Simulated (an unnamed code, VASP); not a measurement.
Two plane-wave programs on ZrAl2N3

```
Zr Al N
1.0
     3.33954    0.00000    0.00000
    -1.66977    2.89213    0.00000
     0.00000    0.00000    8.18017
Zr Al N
1 2 3
Direct
  0.33333 0.66667 0.66667
  0.00000 0.00000 0.00000
  0.66667 0.33333 0.33333
  0.33333 0.66667 0.91667
  0.66667 0.33333 0.58333
  0.00000 0.00000 0.25000
```

Alike in both runs: task single point; functional PBE; k mesh 6 × 6 × 2; occupations gaussian, width 0.1 eV; no spin polarisation.

```csv
,VASP,unnamed code
version,VASP 6.6.1,unnamed code
potentials or method,"VASP PAW PBE potentials, release 64 (Zr_sv, Al, N)","scalar-relativistic, plane waves, PAW"
plane-wave cutoff (eV),520,420
valence electrons in the cell,33,33
```

|  | VASP | unnamed code | unnamed code less VASP |
| --- | --- | --- | --- |
| gap on the k mesh at the Fermi level (eV) | none | none | - |
| pressure (GPa) | -5.1 | -5.1 | 0.00 |
| traceless stress, the component that is largest in VASP (GPa) | -0.24 | -0.22 | +0.015 |
| rms of the force components (eV/Å) | 1.008 | 0.999 | -0.0099 |

Atom by atom the forces differ by 0.010 eV/Å (rms over components). A gap of «none» marks a metal or a gap that the smearing closes.

The k mesh is coarse, so the values compare programs but aren't converged.

Run times:

|  | VASP | unnamed code |
| --- | --- | --- |
| wall time | not given | 3.1 s |
| run on | 1 core | 1 thread |
| processor | Intel Xeon 8259CL | Intel Xeon Platinum 8259CL (Skylake/Cascade Lake) |
| launch command | `mpirun -np 1 vasp_std > vasp.out` | `dft run input.yaml --threads 1 --pin off --max-ram 2560MiB --backend cpu --events-out ev --progress --plain --runs-dir out` |

Each run was timed once on a host shared with other jobs, which can slow it. A run may also have computed things that aren't shown. The unnamed code was a development build. These times show the scale of the cost.
